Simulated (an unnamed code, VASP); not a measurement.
## BiS4 in VASP and in the unnamed code

The input INCAR:

```
SYSTEM = BiS4
ALGO = Normal ; EDIFF = 1E-6
EDIFFG = -0.04 ; ENCUT = 600
GGA = PE ; IBRION = 2
ISIF = 3 ; ISMEAR = 0
LASPH = .TRUE. ; LCHARG = .FALSE.
LREAL = .FALSE. ; LWAVE = .FALSE.
NELM = 100 ; NSW = 90
PREC = Accurate ; SIGMA = 0.1
```

Contents of KPOINTS:

```
k-points
0
G
  4 4 4
  0 0 0
```

Contents of POSCAR:

```
BiS4
1.0
    4.8930052800      0.0000000000      0.0000000000
    0.0000000000      4.8930052800      0.0000000000
    0.0000000000      0.0000000000      4.8930052800
Bi S
1 4
Direct
    0.0000000000      0.0000000000      0.0000000000
    0.5000000000      0.5000000000      0.5000000000
    0.0000000000      0.5000000000      0.5000000000
    0.5000000000      0.0000000000      0.5000000000
    0.5000000000      0.5000000000      0.0000000000
```

Input for the unnamed code:

```yaml
crystal:
  lattice:
    - [4.89300528, 0.0, 0.0]
    - [0.0, 4.89300528, 0.0]
    - [0.0, 0.0, 4.89300528]
  atoms:
    - { symbol: Bi, position: [0.0, 0.0, 0.0] }
    - { symbol: S, position: [0.5, 0.5, 0.5] }
    - { symbol: S, position: [0.0, 0.5, 0.5] }
    - { symbol: S, position: [0.5, 0.0, 0.5] }
    - { symbol: S, position: [0.5, 0.5, 0.0] }
basis:
  ecutwfc: 420
kpoints:
  mp_grid: { grid: [4, 4, 4] }
hamiltonian:
  xc: pbe
scf:
  occupations: { method: gaussian, width: 0.1 }
  lower_state_search: "off"
output:
  forces: true
  stress: true
  eigenvalues: true
relax:
  adjacent_minimum: "off"
  f_tol: 0.04
  max_steps: 70
  cell: { stress_tol: 0.4 }
```

Change from the starting cell: species swapped into the Mn4N type (Pm-3m, No. 221).

Alike in both runs: task relaxation of cell and atoms; functional PBE; k mesh 4 × 4 × 4; occupations gaussian, width 0.1 eV; no spin polarisation.

|  | VASP | unnamed code |
| --- | --- | --- |
| version | VASP 6.6.1 | unnamed code |
| potentials or method | VASP PAW PBE potentials, release 64 (Bi_d, S), cutoff 600 eV | scalar-relativistic, plane waves, PAW |
| valence electrons in the cell | 39 | 39 |

```csv
,VASP,unnamed code,unnamed code less VASP
"gap on the k mesh at the Fermi level, each at its own relaxed structure (eV)",none,none,-
relaxed volume (Å³/atom),19.83,19.88,+0.053
relaxed length of the cell vector where the two differ most in proportion (Å),4.628,4.632,+0.0041
```

A gap of «none» marks a metal or a gap that the smearing closes.

Spin-orbit coupling is off throughout. Noted on VASP's run: the volume moved by over 15 %.

Time and hardware:

- unnamed code: 11 s of wall time on 1 thread of an Arm Neoverse V1, started by `dft run input.yaml --threads 1 --pin off --max-ram 2560MiB --backend cpu --events-out ev --progress --plain --runs-dir out`.

Each run was timed once on a host shared with other jobs, which can slow it. The unnamed code's time covers its whole relaxation, of 5 steps. The unnamed code was a development build.
